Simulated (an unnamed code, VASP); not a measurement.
# Lu3Sc2O: VASP beside the unnamed code

```
Lu Sc O
1.0
     4.78838    0.00000    0.00000
    -2.39419    4.14686    0.00000
     0.00000    0.00000   10.74073
Lu Sc O
3 2 1
Direct
  0.33333 0.66667 0.00000
  0.66667 0.33333 0.00000
  0.00000 0.00000 0.50000
  0.00000 0.00000 0.81972
  0.00000 0.00000 0.18028
  0.00000 0.00000 0.00000
```

Alike in both runs: functional PBE; k mesh 6 × 6 × 4; occupations gaussian, width 0.1 eV; no spin polarisation.

The unnamed code relaxed the structure, and its values are those at the end. VASP's run is a single point on that final structure, the one shown.

|  | VASP | unnamed code |
| --- | --- | --- |
| version | VASP 6.6.1 | unnamed code |
| potentials or method | VASP PAW PBE potentials, release 64 (Lu, Sc_sv, O) | scalar-relativistic, plane waves, PAW |
| plane-wave cutoff (eV) | 520 | 420 |
| valence electrons in the cell | 103 | 103 |

|  | VASP | unnamed code | unnamed code less VASP |
| --- | --- | --- | --- |
| gap on the k mesh at the Fermi level (eV) | none | none | - |
| pressure (GPa) | 0.3 | 0.1 | -0.20 |
| rms of the force components (eV/Å) | 0.049 | 0.008 | -0.0404 |

A gap of «none» marks a metal or a gap that the smearing closes.

Spin-orbit coupling is off throughout.

Run times:

- unnamed code: 239 s of wall time on 1 thread of an Intel Xeon Platinum 8488C (Sapphire Rapids), started by `dft run input.yaml --threads 1 --pin off --max-ram 2560MiB --backend cpu --events-out ev --progress --plain --runs-dir out`.

Each time is that of a single run on a shared host, so it is rough. The unnamed code's time covers its whole relaxation, of 16 steps. The unnamed code was a development build. These times show the scale of the cost.
